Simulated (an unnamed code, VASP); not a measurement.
Two plane-wave programs on Si7Ni13

The input INCAR:

```
ALGO = Fast
DIPOL = 0.5 0.5 0.500
EDIFF = 1E-6
ENCUT = 520
GGA = PS
IDIPOL = 3
ISIF = 2
ISMEAR = 0
LASPH = T
LCHARG = T
LDIPOL = T
LELF = T
LREAL = Auto
LVACPOTAV = T
LVHAR = T
LWAVE = F
NBANDS = 95
NELM = 80
PREC = Accurate
SIGMA = 0.1
```

Contents of KPOINTS:

```
k-points
0
Gamma
  9 9 1
```

The input POSCAR:

```
Si7Ni13
1.0
    3.8684636528      0.0000000000      0.0000000000
   -1.9342318264      3.3501877970      0.0000000000
    0.0000000000      0.0000000000     29.7509557750
Si Ni
7 13
Direct
    0.6666666667      0.3333333333      0.2520927414
    0.3333333333      0.6666666667      0.3347284943
    0.6666666667      0.3333333333      0.4173642471
    0.3333333333      0.6666666667      0.5000000000
    0.6666666667      0.3333333333      0.5826357529
    0.3333333333      0.6666666667      0.6652715057
    0.6666666667      0.3333333333      0.7479072586
    0.3333333333      0.6666666667      0.2520927414
    0.0000000000      0.0000000000      0.2934106178
    0.6666666667      0.3333333333      0.3347284943
    0.0000000000      0.0000000000      0.3760463707
    0.3333333333      0.6666666667      0.4173642471
    0.0000000000      0.0000000000      0.4586821236
    0.6666666667      0.3333333333      0.5000000000
    0.0000000000      0.0000000000      0.5413178764
    0.3333333333      0.6666666667      0.5826357529
    0.0000000000      0.0000000000      0.6239536293
    0.6666666667      0.3333333333      0.6652715057
    0.0000000000      0.0000000000      0.7065893822
    0.3333333333      0.6666666667      0.7479072586
```

Input for the unnamed code:

```yaml
crystal:
  lattice:
    - [3.8684636528, 0.0, 0.0]
    - [-1.9342318264, 3.350187797, 0.0]
    - [0.0, 0.0, 29.750955775]
  atoms:
    - { symbol: Si, position: [0.6666666667, 0.3333333333, 0.2520927414] }
    - { symbol: Ni, position: [0.3333333333, 0.6666666667, 0.2520927414] }
    - { symbol: Ni, position: [0.0, 0.0, 0.2934106178] }
    - { symbol: Si, position: [0.3333333333, 0.6666666667, 0.3347284943] }
    - { symbol: Ni, position: [0.6666666667, 0.3333333333, 0.3347284943] }
    - { symbol: Ni, position: [0.0, 0.0, 0.3760463707] }
    - { symbol: Si, position: [0.6666666667, 0.3333333333, 0.4173642471] }
    - { symbol: Ni, position: [0.3333333333, 0.6666666667, 0.4173642471] }
    - { symbol: Ni, position: [0.0, 0.0, 0.4586821236] }
    - { symbol: Si, position: [0.3333333333, 0.6666666667, 0.5] }
    - { symbol: Ni, position: [0.6666666667, 0.3333333333, 0.5] }
    - { symbol: Ni, position: [0.0, 0.0, 0.5413178764] }
    - { symbol: Si, position: [0.6666666667, 0.3333333333, 0.5826357529] }
    - { symbol: Ni, position: [0.3333333333, 0.6666666667, 0.5826357529] }
    - { symbol: Ni, position: [0.0, 0.0, 0.6239536293] }
    - { symbol: Si, position: [0.3333333333, 0.6666666667, 0.6652715057] }
    - { symbol: Ni, position: [0.6666666667, 0.3333333333, 0.6652715057] }
    - { symbol: Ni, position: [0.0, 0.0, 0.7065893822] }
    - { symbol: Si, position: [0.6666666667, 0.3333333333, 0.7479072586] }
    - { symbol: Ni, position: [0.3333333333, 0.6666666667, 0.7479072586] }
basis:
  ecutwfc: 420
kpoints:
  mp_grid: { grid: [9, 9, 1] }
hamiltonian:
  xc: pbesol
scf:
  occupations: { method: gaussian, width: 0.1 }
output:
  forces: true
  stress: true
  eigenvalues: true
  write_density: true
  write_potential: true
  elf: true
  volumetric_format: npy
efield:
  axis: 3
  dipole_correction: true
  ramp_width: 0.04
```

Alike in both runs: task single point; functional PBEsol; k mesh 9 × 9 × 1; occupations gaussian, width 0.1 eV; no spin polarisation.

|  | VASP | unnamed code |
| --- | --- | --- |
| version | VASP 6.6.1 | unnamed code |
| potentials or method | VASP PAW PBE potentials, release 64 (Si, Ni) | scalar-relativistic, plane waves, PAW |
| plane-wave cutoff (eV) | 520 | 420 |
| valence electrons in the cell | 158 | 262 |

```csv
,VASP,unnamed code,unnamed code less VASP
gap on the k mesh at the Fermi level (eV),none,none,-
rms of the force components (eV/Å),0.281,0.282,+0.0014
"work function, face that differs most (eV)",4.70,4.71,+0.005
```

VASP's potentials were made for PBE, not for PBEsol. A gap of «none» marks a metal or a gap that the smearing closes. With one functional, cell and mesh, what is left measures potentials, basis and numerics. VASP's potentials hold 158 valence electrons a cell and the unnamed code's 262, so a difference there can come from the potentials and not from the codes. The unnamed code's warnings: xc potential rough in thin density.

Run times:

- unnamed code: 20 s of wall time on 4 threads of an Intel Xeon 6975P-C (Granite Rapids), started by `dft run input.yaml --threads 4 --pin off --max-ram 10240MiB --backend cpu --events-out ev --progress --plain --runs-dir out`.

Each run was timed once on a shared host, so it is rough. A time includes anything else that the run computed. The unnamed code was a development build. These times show the scale of the cost.
